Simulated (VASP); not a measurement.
# Ga2AsP in VASP: notebook

Aim: see how the results for Ga2AsP move with the level of theory and the settings. Levels: PBE, r2SCAN. Tasks: single point.

Everything below comes from runs of VASP 6.6.1. Logs are shortened: lines on timing, memory, paths and dates and some standing lists are left out, and cuts for length are marked.

### 1 The cell of the first run

Symmetry: P-4m2, No. 115, tetragonal system. Conventional cell: a = 3.756 Å, b = 3.756 Å, c = 5.553 Å, α = 90.00°, β = 90.00°, γ = 90.00°. Within 3.0 Å of P (site symmetry -4m2) lie 4 Ga at 2.31 Å. Ga (site symmetry 2mm) has 2 P at 2.31 Å and 2 As at 2.36 Å within 3.0 Å. As (site symmetry -4m2) has 4 Ga at 2.36 Å within 3.1 Å.

### 2 Single point, PBE (biaxial xy strain -4.5%)

Input file INCAR:

```
PREC     = Accurate       # precision mode
ENCUT    = 520            # plane-wave cutoff, eV
EDIFF    = 1E-6           # SCF threshold, eV
ISMEAR   = -1             # smearing method
SIGMA    = 0.02           # smearing width, eV
LREAL    = False          # projectors in reciprocal space
LASPH    = True           # aspherical terms in the spheres
NELM     = 100            # most SCF steps
ALGO     = Normal         # electronic algorithm
ISIF     = 2              # what is computed and relaxed
LWAVE    = False          # write WAVECAR
LCHARG   = True           # write CHGCAR
GGA      = PE             # functional
LELF     = True           # ELF
LVHAR    = True         
NBANDS   = 26             # bands
```

Input file KPOINTS:

```
Automatic mesh
0
Gamma
  6 6 6
```

Input file POSCAR:

```
Ga2AsP
1.0
    3.7559907722      0.0000000000      0.0000000000
    0.0000000000      3.7559907722      0.0000000000
    0.0000000000      0.0000000000      5.5531814462
P Ga As
1 2 1
Direct
    0.0000000000      0.0000000000      0.0000000000
    0.0000000000      0.5000000000      0.7587640145
    0.5000000000      0.0000000000      0.2412359855
    0.5000000000      0.5000000000      0.5000000000
```

Potentials or basis: VASP PAW PBE potentials, release 64 (P, Ga_d, As).

Run with:

```
> cat potpaw_PBE.64/P/POTCAR potpaw_PBE.64/Ga_d/POTCAR potpaw_PBE.64/As/POTCAR > POTCAR
> mpirun -np 1 vasp_std > vasp.out
```

OUTCAR:

```text
PREC = Accurate
   ENCUT = 520
   EDIFF = 1E-6
   ISMEAR = -1
   LREAL = False
   LASPH = True
   NELM = 100
   ISIF = 2
   GGA = PE

 ion  position               nearest neighbor table
   1  0.000  0.000  0.000-   2 2.31   3 2.31   2 2.31   3 2.31
   2  0.000  0.500  0.759-   1 2.31   1 2.31   4 2.36   4 2.36
   3  0.500  0.000  0.241-   1 2.31   1 2.31   4 2.36   4 2.36
   4  0.500  0.500  0.500-   2 2.36   3 2.36   3 2.36   2 2.36

  LATTYP: Found a simple tetragonal cell.
 ALAT       =     3.7559907722
 C/A-ratio  =     1.4784864455

  Lattice vectors:

 A1 = (   3.7559907722,   0.0000000000,   0.0000000000)
 A2 = (   0.0000000000,   3.7559907722,   0.0000000000)
 A3 = (   0.0000000000,   0.0000000000,   5.5531814462)

Analysis of symmetry for initial positions (statically):
=====================================================================
 Subroutine PRICEL returns:
 Original cell was already a primitive cell.

 Routine SETGRP: Setting up the symmetry group for a
 simple tetragonal supercell.

 Subroutine GETGRP returns: Found  8 space group operations
 (whereof  8 operations were pure point group operations)
 out of a pool of 16 trial point group operations.

The static configuration has the point symmetry D_2d.

Analysis of symmetry for dynamics (positions and initial velocities):
=====================================================================
 Subroutine PRICEL returns:
 Original cell was already a primitive cell.

 Routine SETGRP: Setting up the symmetry group for a
 simple tetragonal supercell.

 Subroutine GETGRP returns: Found  8 space group operations
 (whereof  8 operations were pure point group operations)
 out of a pool of 16 trial point group operations.

The dynamic configuration has the point symmetry D_2d.

 Subroutine INISYM returns: Found  8 space group operations
 (whereof  8 operations are pure point group operations),
 and found     1 'primitive' translations

----------------------------------------------------------------------------------------

                                     Primitive cell

  volume of cell :      78.3413

  direct lattice vectors                    reciprocal lattice vectors
     3.755990772  0.000000000  0.000000000     0.266241336  0.000000000  0.000000000
     0.000000000  3.755990772  0.000000000     0.000000000  0.266241336  0.000000000
     0.000000000  0.000000000  5.553181446     0.000000000  0.000000000  0.180076954

  length of vectors
     3.755990772  3.755990772  5.553181446     0.266241336  0.266241336  0.180076954

  position of ions in fractional coordinates (direct lattice)
     0.000000000  0.000000000  0.000000000
     0.000000000  0.500000000  0.758764015
     0.500000000  0.000000000  0.241235985
     0.500000000  0.500000000  0.500000000

  ion indices of the primitive-cell ions
   primitive index   ion index
                 1           1
                 2           2
                 3           3
                 4           4

----------------------------------------------------------------------------------------

 KPOINTS: Automatic mesh

Automatic generation of k-mesh.
 Grid dimensions read from file:
 generate k-points for:    6    6    6

 Generating k-lattice:

  Cartesian coordinates                     Fractional coordinates (reciprocal lattice)
     0.044373556  0.000000000  0.000000000     0.166666667  0.000000000  0.000000000
     0.000000000  0.044373556  0.000000000     0.000000000  0.166666667  0.000000000
     0.000000000  0.000000000  0.030012826     0.000000000  0.000000000  0.166666667

  Length of vectors
     0.044373556  0.044373556  0.030012826

  Shift w.r.t. Gamma in fractional coordinates (k-lattice)
     0.000000000  0.000000000  0.000000000

 Subroutine IBZKPT returns following result:
 ===========================================

 Found     40 irreducible k-points:

 Following reciprocal coordinates:
            Coordinates               Weight
  0.000000  0.000000  0.000000      1.000000
  0.166667  0.000000  0.000000      4.000000
  0.333333  0.000000  0.000000      4.000000
  0.500000  0.000000  0.000000      2.000000
  0.166667  0.166667  0.000000      4.000000
  0.333333  0.166667  0.000000      8.000000
[... 16 lines left out ...]
  0.333333  0.000000  0.333333      8.000000
  0.500000  0.000000  0.333333      4.000000
 [... further k-points ...]
   k-points           NKPTS =     40   k-points in BZ     NKDIM =     40   number of bands    NBANDS=     26
   number of dos      NEDOS =    301   number of ions     NIONS =      4
   total plane-waves  NPLWV =  32928
   dimension x,y,z NGX =    28 NGY =   28 NGZ =   42
   dimension x,y,z NGXF=    56 NGYF=   56 NGZF=   84
   ions per type =               1   2   1
   NGX,Y,Z   is equivalent  to a cutoff of  12.39, 12.39, 12.57 a.u.
   NGXF,Y,Z  is equivalent  to a cutoff of  24.79, 24.79, 25.15 a.u.
 SYSTEM =  unknown system
   PREC   = accura    normal or accurate (medium, high low for compatibility)
   ISTART =      0    job   : 0-new  1-cont  2-samecut
   ICHARG =      2    charge: 1-file 2-atom 10-const
   ISPIN  =      1    spin polarized calculation?
   LNONCOLLINEAR =      F non collinear calculations
   LSORBIT =      F    spin-orbit coupling
   LASPH  =      T    aspherical Exc in radial PAW
   ENCUT  =  520.0 eV  38.22 Ry    6.18 a.u.   6.98  6.98 10.33*2*pi/ulx,y,z
   NELM   =    100;   NELMIN=  2; NELMDL= -5     # of ELM steps
   EDIFF  = 0.1E-05   stopping-criterion for ELM
   LREAL  =      F    real-space projection
   EDIFFG = 0.1E-04   stopping-criterion for IOM
   NSW    =      0    number of steps for IOM
   IBRION =     -1    ionic relax: 0-MD 1-quasi-New 2-CG
   NFREE  =      0    steps in history (QN), initial steepest desc. (CG)
   ISIF   =      2    stress and relaxation
   ISYM   =      2    0-nonsym 1-usesym 2-fastsym
   POTIM  = 0.5000    time-step for ionic-motion
   TEBEG  =    0.0;   TEEND  =   0.0 temperature during run
   PSTRESS=    0.0 pullay stress
   NELECT =      36.0000    total number of electrons
   NUPDOWN=      -1.0000    fix difference up-down
   EMIN   =  10.00;   EMAX   =-10.00  energy-range for DOS
   EFERMI =   0.00;   METHOD = LEGACY
   ISMEAR =    -1;   SIGMA  =   0.02  broadening in eV -4-tet -1-fermi 0-gaus
   EFERMI_NEDOS =   21; number of points for ismear=-14 and -15
   IALGO  =     38    algorithm
   IMIX   =      4    mixing-type and parameters
     AMIX     =   0.40;   BMIX     =  1.00
     AMIX_MAG =   1.60;   BMIX_MAG =  1.00
  volume/ion in A,a.u.               =      19.59       132.17
  Fermi-wavevector in a.u.,A,eV,Ry     =   1.263316  2.387321 21.714457  1.595968
  Thomas-Fermi vector in A             =   2.396679
   LORBIT       =      0    0 simple, 1 ext, 2 COOP (PROOUT), +10 PAW based schemes
   GGA     = PE    functional components
   LHFCALC =     F    Hartree Fock is set to
   AEXX    =    0.0000 exact exchange contribution
   IVDW    =     0    specifies the selected vdW correction
   LEPSILON=     F    determine dielectric tensor
   LRPA    =     F    only Hartree local field effects (RPA)
 non-spin polarized calculation
  energy-cutoff  :      520.00
  volume of cell :       78.34
 maximum number of plane-waves:      2128
 NGX is ok and might be reduce to    28
   NGX = 13   NGY = 13   NGZ = 21

 number of electron      36.0000019 magnetization

 Free energy of the ion-electron system (eV)
  ---------------------------------------------------
  ext. energy  EPLUGINS =         0.00000000
  ---------------------------------------------------
  free energy    TOTEN  =       -16.97987434 eV

  energy without entropy =      -16.97987434  energy(sigma->0) =      -16.97987434

 E-fermi :   5.7257     XC(G=0): -10.1177

 val. band max:        5.3201503717   @ k =   0.0000   0.0000   0.0000
 cond. band min:       6.1825850327   @ k =   0.5000   0.5000   0.0000
 fundamental gap:      0.8624346610
 Fermi energy:         5.7257351021

 k-point     1 :       0.0000    0.0000    0.0000
  band No.  band energies     occupation
      1      -9.8347      2.00000
      2      -9.6928      2.00000
      3      -9.6810      2.00000
      4      -9.6810      2.00000
      5      -9.6078      2.00000
      6      -9.6078      2.00000
[... 18 lines left out ...]
     25      13.6656      0.00000
     26      14.8233      0.00000

 k-point     2 :       0.1667    0.0000    0.0000
  band No.  band energies     occupation
      1      -9.8268      2.00000
      2      -9.7082      2.00000
      3      -9.6833      2.00000
      4      -9.6757      2.00000
      5      -9.6224      2.00000
      6      -9.6124      2.00000
[... 18 lines left out ...]
     25      14.0085      0.00000
     26      14.5316      0.00000

 k-point     3 :       0.3333    0.0000    0.0000
  band No.  band energies     occupation
      1      -9.8116      2.00000
      2      -9.7574      2.00000
      3      -9.6667      2.00000
      4      -9.6617      2.00000
      5      -9.6416      2.00000
      6      -9.6253      2.00000
[... 18 lines left out ...]
     25      12.5588      0.00000
     26      13.0283      0.00000

 k-point     4 :       0.5000    0.0000    0.0000
  band No.  band energies     occupation
      1      -9.7955      2.00000
      2      -9.7897      2.00000
      3      -9.6588      2.00000
      4      -9.6497      2.00000
      5      -9.6439      2.00000
      6      -9.6427      2.00000
[... 18 lines left out ...]
     25      11.2185      0.00000
     26      11.6955      0.00000
[... 496 lines left out ...]
      1      -9.8046      2.00000
      2      -9.7484      2.00000
      3      -9.6692      2.00000
      4      -9.6621      2.00000
      5      -9.6376      2.00000
      6      -9.6303      2.00000
[... 18 lines left out ...]
     25      11.8534      0.00000
     26      12.7712      0.00000

 k-point    23 :       0.3333    0.0000    0.3333
  band No.  band energies     occupation
      1      -9.8024      2.00000
      2      -9.7757      2.00000
      3      -9.6663      2.00000
      4      -9.6576      2.00000
      5      -9.6514      2.00000
      6      -9.6400      2.00000
[... 18 lines left out ...]
     25      12.6745      0.00000
     26      13.2744      0.00000

 k-point    24 :       0.5000    0.0000    0.3333
  band No.  band energies     occupation
      1      -9.8020      2.00000
      2      -9.7938      2.00000
      3      -9.6630      2.00000
      4      -9.6543      2.00000
      5      -9.6507      2.00000
      6      -9.6497      2.00000
[... 18 lines left out ...]
     25      13.3417      0.00000
     26      13.7405      0.00000

 [... further k-points ...]
[... 5 lines left out ...]
  --------------------------------------------------------------------------------------
  -------------------------------------------------------------------------------------
  Total        6.2464743      6.2464743      4.6101340      0.0000000      0.0000000      0.0000000
  in kB      127.7481562    127.7481562     94.2829652      0.0000000      0.0000000      0.0000000
  external PRESSURE =     116.5930925 kB  Pullay stress =       0.0000000 kB

 VOLUME and BASIS-vectors are now :
 -----------------------------------------------------------------------------
  energy-cutoff  :      520.00
  volume of cell :       78.34
      direct lattice vectors                 reciprocal lattice vectors
     3.755990772  0.000000000  0.000000000     0.266241336  0.000000000  0.000000000
     0.000000000  3.755990772  0.000000000     0.000000000  0.266241336  0.000000000
     0.000000000  0.000000000  5.553181446     0.000000000  0.000000000  0.180076954

 POSITION                                       TOTAL-FORCE (eV/Angst)
 -----------------------------------------------------------------------------------
      0.00000      0.00000      0.00000        -0.000000      0.000000      0.000000
      0.00000      1.87800      4.21355        -0.000000      0.000000      0.090622
      1.87800      0.00000      1.33963         0.000000      0.000000     -0.090622
      1.87800      1.87800      2.77659        -0.000000     -0.000000      0.000000
 -----------------------------------------------------------------------------------
    total drift:                                0.000000      0.000000      0.000000

  FREE ENERGIE OF THE ION-ELECTRON SYSTEM (eV)
  ---------------------------------------------------
  free  energy   TOTEN  =       -16.9798743402 eV

  energy  without entropy=      -16.9798743402  energy(sigma->0) =      -16.97987434
```

It took 75 s on 1 thread of Intel Xeon Platinum 8488C (Sapphire Rapids), shared host; peak memory 0.22 GiB.

What came out:

| Item | Value |
| --- | --- |
| Free energy | -16.9799 eV |
| Pressure | 11.7 GPa |
| Largest force | 0.091 eV/Å |
| Band gap on the k mesh | 0.86 eV (least direct gap 1.42 eV) |

Forces in eV/Å, atoms in the order of the input:
```
P    0.000  0.000  0.000
Ga   0.000  0.000  0.091
Ga   0.000  0.000 -0.091
As   0.000  0.000  0.000
```

Levels at points of the mesh, in eV from the valence-band top:
| k point | band 15 | band 16 | band 17 | band 18 | band 19 | band 20 | band 21 | band 22 |
| --- | --- | --- | --- | --- | --- | --- | --- | --- |
| (0.00, 0.00, 0.00) | -2.95 | -0.33 | 0.00 | 0.00 | 1.42 | 1.75 | 1.76 | 3.64 |
| (0.50, 0.00, 0.00) | -4.10 | -4.06 | -1.60 | -0.95 | 2.95 | 3.56 | 5.50 | 5.61 |
| (0.50, 0.50, 0.00) | -3.36 | -3.25 | -3.25 | -3.08 | 0.86 | 1.38 | 1.38 | 1.40 |
| (0.00, 0.00, 0.50) | -2.16 | -2.16 | -1.58 | -1.58 | 1.89 | 2.23 | 3.55 | 3.66 |
| (0.50, 0.00, 0.50) | -1.64 | -1.57 | -1.54 | -0.85 | 1.34 | 1.47 | 4.12 | 4.63 |
| (0.50, 0.50, 0.50) | -4.12 | -4.12 | -3.97 | -3.92 | 4.28 | 4.37 | 4.62 | 4.62 |

Caveat: the cell differs from its parent crystal (biaxial xy strain -4.5%); the cell stands under pressure. A k mesh can miss the band edges.

(Part 1 of 2 ends here.)
